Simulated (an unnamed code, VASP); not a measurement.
CO: VASP beside the unnamed code

```
CELL_PARAMETERS angstrom
12.00000 0.00000 0.00000
0.00000 12.50000 0.00000
0.00000 0.00000 13.00000
ATOMIC_POSITIONS crystal
O 0.50000 0.50000 0.54366
C 0.50000 0.50000 0.45634
```

Alike in both runs: functional PBE; k mesh 1 × 1 × 1; occupations gaussian, width 0.01 eV; no spin polarisation.

The unnamed code relaxed the structure, and its values are those at the end. VASP's run is a single point on that final structure, the one shown.

|  | VASP | unnamed code |
| --- | --- | --- |
| version | VASP 6.6.1 | unnamed code |
| potentials or method | VASP PAW PBE potentials, release 64 (O_h, C_h) | scalar-relativistic, plane waves, PAW |
| plane-wave cutoff (eV) | 1000 | 420 |
| valence electrons in the cell | 10 | 10 |

The unnamed code gave:

```
rms of the force components (eV/Å) : 0.000
```

Q: Which values does VASP return?

A: rms of the force components (eV/Å): 0.023.

Cost of the runs:

- unnamed code: 6.2 s of wall time on 4 threads of an Arm Neoverse V1, started by `dft run input.yaml --threads 4 --pin off --max-ram 12288MiB --backend cpu --events-out ev --progress --plain --runs-dir out`.

Each run was timed once on a host shared with other jobs, which can slow it. The unnamed code's time covers its whole relaxation, of 5 steps. The unnamed code was a development build. These times show the scale of the cost.
